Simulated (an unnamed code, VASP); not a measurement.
# Two plane-wave programs on As

File INCAR:

```
SYSTEM = As
PREC     = Accurate       ! precision mode
ENCUT    = 510            ! plane-wave cutoff, eV
EDIFF    = 1E-6           ! SCF threshold, eV
ISMEAR   = -1             ! smearing method
SIGMA    = 0.1            ! smearing width, eV
LREAL    = .False.        ! projectors in reciprocal space
LASPH    = .True.         ! aspherical terms in the spheres
NELM     = 120            ! most SCF steps
ALGO     = Normal         ! electronic algorithm
ISIF     = 2              ! what is computed and relaxed
LWAVE    = .False.        ! write WAVECAR
LCHARG   = .False.        ! write CHGCAR
GGA      = CA             ! functional
NBANDS   = 22             ! bands
GGA_COMPAT= .False.
```

The input KPOINTS:

```
Automatic mesh
0
Gamma
  16 16 10
  0 0 0
```

POSCAR

```
As
1.0
   -2.8470633970      2.4953516999      1.3089848193
    2.4953516999     -2.8470633970      1.3089848193
    2.8010143058      2.8010143058     -1.9531454368
As
2
Direct
    0.0208380531      0.9791619469      0.0000000000
    0.7291619469      0.2708380531      0.5000000000
```

Input for the unnamed code:

```yaml
crystal:
  lattice:
    - [-2.847063397, 2.4953516999, 1.3089848193]
    - [2.4953516999, -2.847063397, 1.3089848193]
    - [2.8010143058, 2.8010143058, -1.9531454368]
  atoms:
    - { symbol: As, position: [0.0208380531, 0.9791619469, 0.0] }
    - { symbol: As, position: [0.7291619469, 0.2708380531, 0.5] }
hamiltonian:
  xc: lda
  pseudopotentials:
    kind: paw
    paw:
      As: "pseudopotentials/As.paw"
basis:
  ecutwfc: 420
  fft_grid_basis: typed
kpoints:
  mp_grid: { grid: [16, 16, 10], shift: [0, 0, 0] }
magnetization:
  spin_polarized: false
scf:
  occupations: { method: fermi_dirac, width: 0.1 }
  lower_state_search: "off"
output:
  stress: true
```

Alike in both runs: task single point; functional LDA; k mesh 16 × 16 × 10; occupations fermi-dirac, width 0.1 eV; no spin polarisation.

|  | VASP | unnamed code |
| --- | --- | --- |
| version | VASP 6.6.1 | unnamed code |
| potentials or method | VASP PAW LDA potentials, release 64 (As_d) | plane waves (420 eV) with PAW, scalar-relativistic |
| plane-wave cutoff (eV) | 510 | 420 |
| valence electrons in the cell | 30 | 30 |

The unnamed code gave:

* pressure (GPa): 14.2
* traceless stress, the component that is largest in VASP (GPa): 1.46

Question: Which values does VASP return?

Answer: Pressure (GPa): 14.6; traceless stress, the component that is largest in VASP (GPa): 1.51.

The unnamed code warns that its potentials were made for another functional, while VASP's fit it. LDA's correlation is that of Perdew and Zunger in VASP and of Perdew and Wang (1992) in the unnamed code.

How long it took:

- unnamed code: 11 s of wall time on 2 threads of an Arm Neoverse V1.

Each run was timed once on a shared host, so it is rough. A run may also have computed things that aren't shown. The unnamed code was a development build. These times show the scale of the cost.
